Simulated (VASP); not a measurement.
# CdS (F-43m) in VASP: notebook

Runs on CdS. Level: PBE. Tasks: single point.

Everything below comes from runs of VASP 6.6.1. Logs are shortened: lines on timing, memory, paths and dates and some standing lists are left out, and cuts for length are marked.

## (1) The cell of the first run

Symmetry: F-43m, No. 216, cubic system. The conventional cell has a = 5.820 Å, b = 5.820 Å, c = 5.820 Å, α = 90.00°, β = 90.00°, γ = 90.00°. Cd (site symmetry -43m) has 4 S at 2.52 Å within 3.3 Å. Within 3.3 Å of S (site symmetry -43m) lie 4 Cd at 2.52 Å.

## (2) Single point, PBE

Input file INCAR:

```
SYSTEM = CdS
PREC = Accurate
ENCUT = 500
EDIFF = 1E-6
ISMEAR = 0
SIGMA = 0.05
LREAL = .FALSE.
LASPH = .TRUE.
NELM = 120
ALGO = Normal
ISIF = 2
LWAVE = .FALSE.
LCHARG = .FALSE.
GGA = PE
NBANDS = 16
GGA_COMPAT = .FALSE.
```

Input file KPOINTS:

```
regular mesh
0
G
  10 10 10
  0 0 0
```

Input file POSCAR:

```
CdS
1.0
    0.0000000000      2.9099991734      2.9099991734
    2.9099991734      0.0000000000      2.9099991734
    2.9099991734      2.9099991734      0.0000000000
Cd S
1 1
Direct
    0.0000000000      0.0000000000      0.0000000000
    0.7500000000      0.7500000000      0.7500000000
```

Potentials or basis: VASP PAW PBE potentials, release 64 (Cd, S).

Launch:

```console
cat potpaw_PBE.64/Cd/POTCAR potpaw_PBE.64/S/POTCAR > POTCAR
mpirun -np 1 vasp_std > vasp.out
```

OUTCAR:

```text
SYSTEM = CdS
   PREC = Accurate
   ENCUT = 500
   EDIFF = 1E-6
   ISMEAR = 0
   LREAL = .FALSE.
   LASPH = .TRUE.
   NELM = 120
   ISIF = 2
   GGA = PE

 ion  position               nearest neighbor table
   1  0.000  0.000  0.000-   2 2.52   2 2.52   2 2.52   2 2.52
   2  0.750  0.750  0.750-   1 2.52   1 2.52   1 2.52   1 2.52

  LATTYP: Found a face centered cubic cell.
 ALAT       =     5.8199983468

  Lattice vectors:

 A1 = (   0.0000000000,   2.9099991734,   2.9099991734)
 A2 = (   2.9099991734,   0.0000000000,   2.9099991734)
 A3 = (   2.9099991734,   2.9099991734,   0.0000000000)

Analysis of symmetry for initial positions (statically):
=====================================================================
 Subroutine PRICEL returns:
 Original cell was already a primitive cell.

 Routine SETGRP: Setting up the symmetry group for a
 face centered cubic supercell.

 Subroutine GETGRP returns: Found 24 space group operations
 (whereof 24 operations were pure point group operations)
 out of a pool of 48 trial point group operations.

The static configuration has the point symmetry T_d .

Analysis of symmetry for dynamics (positions and initial velocities):
=====================================================================
 Subroutine PRICEL returns:
 Original cell was already a primitive cell.

 Routine SETGRP: Setting up the symmetry group for a
 face centered cubic supercell.

 Subroutine GETGRP returns: Found 24 space group operations
 (whereof 24 operations were pure point group operations)
 out of a pool of 48 trial point group operations.

The dynamic configuration has the point symmetry T_d .

 Subroutine INISYM returns: Found 24 space group operations
 (whereof 24 operations are pure point group operations),
 and found     1 'primitive' translations

----------------------------------------------------------------------------------------

                                     Primitive cell

  volume of cell :      49.2843

  direct lattice vectors                    reciprocal lattice vectors
     0.000000000  2.909999173  2.909999173    -0.171821355  0.171821355  0.171821355
     2.909999173  0.000000000  2.909999173     0.171821355 -0.171821355  0.171821355
     2.909999173  2.909999173  0.000000000     0.171821355  0.171821355 -0.171821355

  length of vectors
     4.115360298  4.115360298  4.115360298     0.297603316  0.297603316  0.297603316

  position of ions in fractional coordinates (direct lattice)
     0.000000000  0.000000000  0.000000000
     0.750000000  0.750000000  0.750000000

  ion indices of the primitive-cell ions
   primitive index   ion index
                 1           1
                 2           2

----------------------------------------------------------------------------------------

 KPOINTS: regular mesh

Automatic generation of k-mesh.
 Grid dimensions read from file:
 generate k-points for:   10   10   10

 Generating k-lattice:

  Cartesian coordinates                     Fractional coordinates (reciprocal lattice)
    -0.017182135  0.017182135  0.017182135     0.100000000  0.000000000  0.000000000
     0.017182135 -0.017182135  0.017182135     0.000000000  0.100000000  0.000000000
     0.017182135  0.017182135 -0.017182135     0.000000000  0.000000000  0.100000000

  Length of vectors
     0.029760332  0.029760332  0.029760332

  Shift w.r.t. Gamma in fractional coordinates (k-lattice)
     0.000000000  0.000000000  0.000000000

 Subroutine IBZKPT returns following result:
 ===========================================

 Found     47 irreducible k-points:

 Following reciprocal coordinates:
            Coordinates               Weight
  0.000000  0.000000  0.000000      1.000000
  0.100000  0.000000  0.000000      8.000000
  0.200000  0.000000  0.000000      8.000000
  0.300000  0.000000  0.000000      8.000000
  0.400000  0.000000  0.000000      8.000000
  0.500000  0.000000  0.000000      4.000000
[... 16 lines left out ...]
  0.300000  0.300000  0.000000      6.000000
  0.400000  0.300000  0.000000     24.000000
 [... further k-points ...]
   k-points           NKPTS =     47   k-points in BZ     NKDIM =     47   number of bands    NBANDS=     16
   number of dos      NEDOS =    301   number of ions     NIONS =      2
   total plane-waves  NPLWV =  27000
   dimension x,y,z NGX =    30 NGY =   30 NGZ =   30
   dimension x,y,z NGXF=    60 NGYF=   60 NGZF=   60
   ions per type =               1   1
   NGX,Y,Z   is equivalent  to a cutoff of  12.12, 12.12, 12.12 a.u.
   NGXF,Y,Z  is equivalent  to a cutoff of  24.24, 24.24, 24.24 a.u.
 SYSTEM =  CdS
   PREC   = accura    normal or accurate (medium, high low for compatibility)
   ISTART =      0    job   : 0-new  1-cont  2-samecut
   ICHARG =      2    charge: 1-file 2-atom 10-const
   ISPIN  =      1    spin polarized calculation?
   LNONCOLLINEAR =      F non collinear calculations
   LSORBIT =      F    spin-orbit coupling
   LASPH  =      T    aspherical Exc in radial PAW
   ENCUT  =  500.0 eV  36.75 Ry    6.06 a.u.   7.50  7.50  7.50*2*pi/ulx,y,z
   NELM   =    120;   NELMIN=  2; NELMDL= -5     # of ELM steps
   EDIFF  = 0.1E-05   stopping-criterion for ELM
   LREAL  =      F    real-space projection
   EDIFFG = 0.1E-04   stopping-criterion for IOM
   NSW    =      0    number of steps for IOM
   IBRION =     -1    ionic relax: 0-MD 1-quasi-New 2-CG
   NFREE  =      0    steps in history (QN), initial steepest desc. (CG)
   ISIF   =      2    stress and relaxation
   ISYM   =      2    0-nonsym 1-usesym 2-fastsym
   POTIM  = 0.5000    time-step for ionic-motion
   TEBEG  =    0.0;   TEEND  =   0.0 temperature during run
   PSTRESS=    0.0 pullay stress
   NELECT =      18.0000    total number of electrons
   NUPDOWN=      -1.0000    fix difference up-down
   EMIN   =  10.00;   EMAX   =-10.00  energy-range for DOS
   EFERMI =   0.00;   METHOD = LEGACY
   ISMEAR =     0;   SIGMA  =   0.05  broadening in eV -4-tet -1-fermi 0-gaus
   EFERMI_NEDOS =   21; number of points for ismear=-14 and -15
   IALGO  =     38    algorithm
   IMIX   =      4    mixing-type and parameters
     AMIX     =   0.40;   BMIX     =  1.00
     AMIX_MAG =   1.60;   BMIX_MAG =  1.00
  volume/ion in A,a.u.               =      24.64       166.29
  Fermi-wavevector in a.u.,A,eV,Ry     =   1.170207  2.211371 18.631616  1.369385
  Thomas-Fermi vector in A             =   2.306669
   LORBIT       =      0    0 simple, 1 ext, 2 COOP (PROOUT), +10 PAW based schemes
   GGA     = PE    functional components
   LHFCALC =     F    Hartree Fock is set to
   AEXX    =    0.0000 exact exchange contribution
   IVDW    =     0    specifies the selected vdW correction
   LEPSILON=     F    determine dielectric tensor
   LRPA    =     F    only Hartree local field effects (RPA)
 non-spin polarized calculation
 Gauss-broadening in eV      SIGMA  =   0.05
  energy-cutoff  :      500.00
  volume of cell :       49.28
 maximum number of plane-waves:      1271
   NGX = 15   NGY = 15   NGZ = 15

 number of electron      18.0000005 magnetization

 Free energy of the ion-electron system (eV)
  ---------------------------------------------------
  ext. energy  EPLUGINS =         0.00000000
  ---------------------------------------------------
  free energy    TOTEN  =        -6.11430843 eV

  energy without entropy =       -6.11430843  energy(sigma->0) =       -6.11430843

 E-fermi :   1.5719     XC(G=0):  -9.1813

 val. band max:        1.3719354583   @ k =   0.0000   0.0000   0.0000
 cond. band min:       2.5363720436   @ k =   0.0000   0.0000   0.0000
 fundamental gap:      1.1644365853
 Fermi energy:         1.5719408560

 k-point     1 :       0.0000    0.0000    0.0000
  band No.  band energies     occupation
      1     -11.0395      2.00000
      2      -6.3808      2.00000
      3      -6.3808      2.00000
      4      -6.3808      2.00000
      5      -5.8916      2.00000
      6      -5.8916      2.00000
[... 8 lines left out ...]
     15      12.8626      0.00000
     16      12.8626      0.00000

 k-point     2 :       0.1000    0.0000    0.0000
  band No.  band energies     occupation
      1     -10.9985      2.00000
      2      -6.3657      2.00000
      3      -6.3657      2.00000
      4      -6.3470      2.00000
      5      -5.8924      2.00000
      6      -5.8924      2.00000
[... 8 lines left out ...]
     15      12.4080      0.00000
     16      13.3431      0.00000

 k-point     3 :       0.2000    0.0000    0.0000
  band No.  band energies     occupation
      1     -10.8905      2.00000
      2      -6.3287      2.00000
      3      -6.3287      2.00000
      4      -6.2307      2.00000
      5      -5.8912      2.00000
      6      -5.8911      2.00000
[... 8 lines left out ...]
     15      11.9947      0.00000
     16      13.0254      0.00000

 k-point     4 :       0.3000    0.0000    0.0000
  band No.  band energies     occupation
      1     -10.7566      2.00000
      2      -6.2899      2.00000
      3      -6.2899      2.00000
      4      -6.0042      2.00000
      5      -5.8804      2.00000
      6      -5.8804      2.00000
[... 8 lines left out ...]
     15      12.2504      0.00000
     16      12.5030      0.00000
[... 324 lines left out ...]
 k-point    22 :      -0.2000    0.2000    0.0000
  band No.  band energies     occupation
      1     -10.7118      2.00000
      2      -6.2648      2.00000
      3      -6.2507      2.00000
      4      -6.0019      2.00000
      5      -5.9116      2.00000
      6      -5.8138      2.00000
[... 8 lines left out ...]
     15      13.4224      0.00000
     16      14.9720      0.00000

 k-point    23 :       0.3000    0.3000    0.0000
  band No.  band energies     occupation
      1     -10.6660      2.00000
      2      -6.1658      2.00000
      3      -6.1625      2.00000
      4      -6.1625      2.00000
      5      -5.8526      2.00000
      6      -5.8334      2.00000
[... 8 lines left out ...]
     15      13.3737      0.00000
     16      16.6033      0.00000

 k-point    24 :       0.4000    0.3000    0.0000
  band No.  band energies     occupation
      1     -10.5825      2.00000
      2      -6.1735      2.00000
      3      -6.1181      2.00000
      4      -6.0791      2.00000
      5      -5.8239      2.00000
      6      -5.7003      2.00000
[... 8 lines left out ...]
     15      13.7204      0.00000
     16      15.9872      0.00000

 [... further k-points ...]
[... 5 lines left out ...]
  --------------------------------------------------------------------------------------
  -------------------------------------------------------------------------------------
  Total        1.1256239      1.1256239      1.1256239      0.0000000      0.0000000      0.0000000
  in kB       36.5927703     36.5927703     36.5927703      0.0000000      0.0000000      0.0000000
  external PRESSURE =      36.5927703 kB  Pullay stress =       0.0000000 kB

 VOLUME and BASIS-vectors are now :
 -----------------------------------------------------------------------------
  energy-cutoff  :      500.00
  volume of cell :       49.28
      direct lattice vectors                 reciprocal lattice vectors
     0.000000000  2.909999173  2.909999173    -0.171821355  0.171821355  0.171821355
     2.909999173  0.000000000  2.909999173     0.171821355 -0.171821355  0.171821355
     2.909999173  2.909999173  0.000000000     0.171821355  0.171821355 -0.171821355

 POSITION                                       TOTAL-FORCE (eV/Angst)
 -----------------------------------------------------------------------------------
      0.00000      0.00000      0.00000        -0.000000      0.000000     -0.000000
      4.36500      4.36500      4.36500         0.000000     -0.000000      0.000000
 -----------------------------------------------------------------------------------
    total drift:                                0.000000      0.000000      0.000000

  FREE ENERGIE OF THE ION-ELECTRON SYSTEM (eV)
  ---------------------------------------------------
  free  energy   TOTEN  =        -6.1143084335 eV

  energy  without entropy=       -6.1143084335  energy(sigma->0) =       -6.11430843
```

Run time: 66 s. Hardware: 1 thread of Intel Xeon 8259CL, shared host; peak memory 0.19 GiB.

What came out:

| Item | Value |
| --- | --- |
| Free energy | -6.1143 eV |
| Pressure | 3.7 GPa |
| Band gap on the k mesh | 1.16 eV |

Caveat: the cell stands under pressure. Expect the measured gap to be larger: semilocal functionals such as PBE lack the derivative discontinuity.

## (3) Single point, PBE

Input file INCAR:

```
  ALGO = Normal
  EDIFF = 1E-6
  ENCUT = 500
  GGA = PE
  GGA_COMPAT = False
  ISIF = 2
  ISMEAR = 0
  LASPH = True
  LCHARG = True
  LELF = True
  LREAL = False
  LVHAR = True
  LWAVE = False
  NBANDS = 16
  NELM = 120
  PREC = Accurate
  SIGMA = 0.05
```

Input file KPOINTS:

```
k-points
0
Gamma
  10 10 10
```

POSCAR is that of step 2.

Potentials or basis: VASP PAW PBE potentials, release 64 (Cd, S).

Launch:

```console
cat potpaw_PBE.64/Cd/POTCAR potpaw_PBE.64/S/POTCAR > POTCAR
mpirun -np 1 vasp_std > vasp.out
```

OUTCAR:

```text
EDIFF = 1E-6
   ENCUT = 500
   GGA = PE
   ISIF = 2
   ISMEAR = 0
   LASPH = True
   LREAL = False
   NELM = 120
   PREC = Accurate

 ion  position               nearest neighbor table
   1  0.000  0.000  0.000-   2 2.52   2 2.52   2 2.52   2 2.52
   2  0.750  0.750  0.750-   1 2.52   1 2.52   1 2.52   1 2.52

  LATTYP: Found a face centered cubic cell.
 ALAT       =     5.8199983468

  Lattice vectors:

 A1 = (   0.0000000000,   2.9099991734,   2.9099991734)
 A2 = (   2.9099991734,   0.0000000000,   2.9099991734)
[... 624 lines left out ...]
      3      -6.1181      2.00000
      4      -6.0791      2.00000
      5      -5.8239      2.00000
      6      -5.7003      2.00000
[... 8 lines left out ...]
     15      13.7204      0.00000
     16      15.9872      0.00000

 [... further k-points ...]
[... 5 lines left out ...]
  --------------------------------------------------------------------------------------
  -------------------------------------------------------------------------------------
  Total        1.1256239      1.1256239      1.1256239      0.0000000      0.0000000      0.0000000
  in kB       36.5927703     36.5927703     36.5927703      0.0000000      0.0000000      0.0000000
  external PRESSURE =      36.5927703 kB  Pullay stress =       0.0000000 kB

 VOLUME and BASIS-vectors are now :
 -----------------------------------------------------------------------------
  energy-cutoff  :      500.00
  volume of cell :       49.28
      direct lattice vectors                 reciprocal lattice vectors
     0.000000000  2.909999173  2.909999173    -0.171821355  0.171821355  0.171821355
     2.909999173  0.000000000  2.909999173     0.171821355 -0.171821355  0.171821355
     2.909999173  2.909999173  0.000000000     0.171821355  0.171821355 -0.171821355

 POSITION                                       TOTAL-FORCE (eV/Angst)
 -----------------------------------------------------------------------------------
      0.00000      0.00000      0.00000        -0.000000      0.000000     -0.000000
      4.36500      4.36500      4.36500         0.000000     -0.000000      0.000000
 -----------------------------------------------------------------------------------
    total drift:                                0.000000      0.000000      0.000000

  FREE ENERGIE OF THE ION-ELECTRON SYSTEM (eV)
  ---------------------------------------------------
  free  energy   TOTEN  =        -6.1143084335 eV

  energy  without entropy=       -6.1143084335  energy(sigma->0) =       -6.11430843
```

stdout:

```text
POSCAR found type information on POSCAR CdS
 POSCAR found :  2 types and       2 ions
 scaLAPACK will be used
 LDA part: xc-table for (Slater+PW92), standard interpolation
 POSCAR, INCAR and KPOINTS ok, starting setup
 FFT: planning ... GRIDC
 FFT: planning ... GRID_SOFT
 FFT: planning ... GRID
 WAVECAR not read
 entering main loop
```

Run time: 69 s. Hardware: 1 thread of Intel Xeon 8259CL, shared host; peak memory 0.19 GiB.

What came out:

```
Free energy            : -6.1143 eV
Pressure               : 3.7 GPa
Band gap on the k mesh : 1.16 eV
```

Caveat: the cell stands under pressure.

## (4) Single point, PBE

Input file INCAR:

```
ALGO     = Normal         # electronic algorithm
EDIFF    = 1E-6           # SCF threshold, eV
ENCUT    = 500            # plane-wave cutoff, eV
GGA      = PE             # functional
GGA_COMPAT= F            
ISIF     = 2              # what is computed and relaxed
ISMEAR   = -4             # smearing method
LASPH    = T              # aspherical terms in the spheres
LCHARG   = F              # write CHGCAR
LREAL    = F              # projectors in reciprocal space
LWAVE    = F              # write WAVECAR
NBANDS   = 16             # bands
NELM     = 120            # most SCF steps
PREC     = Accurate       # precision mode
SIGMA    = 0.1            # smearing width, eV
```

KPOINTS is that of step 3.

POSCAR is that of step 3.

Potentials or basis: VASP PAW PBE potentials, release 64 (Cd, S).

Launch:

```console
cat potpaw_PBE.64/Cd/POTCAR potpaw_PBE.64/S/POTCAR > POTCAR
mpirun -np 1 vasp_std > vasp.out
```

OUTCAR:

```text
EDIFF = 1E-6
   ENCUT = 500
   GGA = PE
   ISIF = 2
   ISMEAR = -4
   LASPH = T
   LREAL = F
   NELM = 120
   PREC = Accurate

 ion  position               nearest neighbor table
   1  0.000  0.000  0.000-   2 2.52   2 2.52   2 2.52   2 2.52
   2  0.750  0.750  0.750-   1 2.52   1 2.52   1 2.52   1 2.52

  LATTYP: Found a face centered cubic cell.
 ALAT       =     5.8199983468

  Lattice vectors:

 A1 = (   0.0000000000,   2.9099991734,   2.9099991734)
[... 193 lines left out ...]
      6      -5.8916      2.00000
[... 433 lines left out ...]
      3      -6.1181      2.00000
      4      -6.0791      2.00000
      5      -5.8239      2.00000
      6      -5.7003      2.00000
[... 8 lines left out ...]
     15      13.7204      0.00000
     16      15.9872      0.00000

 [... further k-points ...]
[... 5 lines left out ...]
  --------------------------------------------------------------------------------------
  -------------------------------------------------------------------------------------
  Total        1.1256239      1.1256239      1.1256239     -0.0000000     -0.0000000     -0.0000000
  in kB       36.5927703     36.5927703     36.5927703     -0.0000000     -0.0000000     -0.0000000
  external PRESSURE =      36.5927703 kB  Pullay stress =       0.0000000 kB

 VOLUME and BASIS-vectors are now :
 -----------------------------------------------------------------------------
  energy-cutoff  :      500.00
  volume of cell :       49.28
      direct lattice vectors                 reciprocal lattice vectors
     0.000000000  2.909999173  2.909999173    -0.171821355  0.171821355  0.171821355
     2.909999173  0.000000000  2.909999173     0.171821355 -0.171821355  0.171821355
     2.909999173  2.909999173  0.000000000     0.171821355  0.171821355 -0.171821355

 POSITION                                       TOTAL-FORCE (eV/Angst)
 -----------------------------------------------------------------------------------
      0.00000      0.00000      0.00000         0.000000      0.000000      0.000000
      4.36500      4.36500      4.36500        -0.000000     -0.000000     -0.000000
 -----------------------------------------------------------------------------------
    total drift:                                0.000000      0.000000      0.000000

  FREE ENERGIE OF THE ION-ELECTRON SYSTEM (eV)
  ---------------------------------------------------
  free  energy   TOTEN  =        -6.1143084334 eV

  energy  without entropy=       -6.1143084334  energy(sigma->0) =       -6.11430843
```

stdout:

```text
POSCAR found type information on POSCAR CdS
 POSCAR found :  2 types and       2 ions
 scaLAPACK will be used
 LDA part: xc-table for (Slater+PW92), standard interpolation
 POSCAR, INCAR and KPOINTS ok, starting setup
 FFT: planning ... GRIDC
 FFT: planning ... GRID_SOFT
 FFT: planning ... GRID
 WAVECAR not read
 entering main loop
```

Run time: 76 s. Hardware: 1 thread of Intel Xeon 8259CL, shared host; peak memory 0.19 GiB.

What came out:

| Property | Result |
| --- | --- |
| Free energy | -6.1143 eV |
| Pressure | 3.7 GPa |
| Band gap on the k mesh | 1.16 eV |

Caveat: the cell stands under pressure.
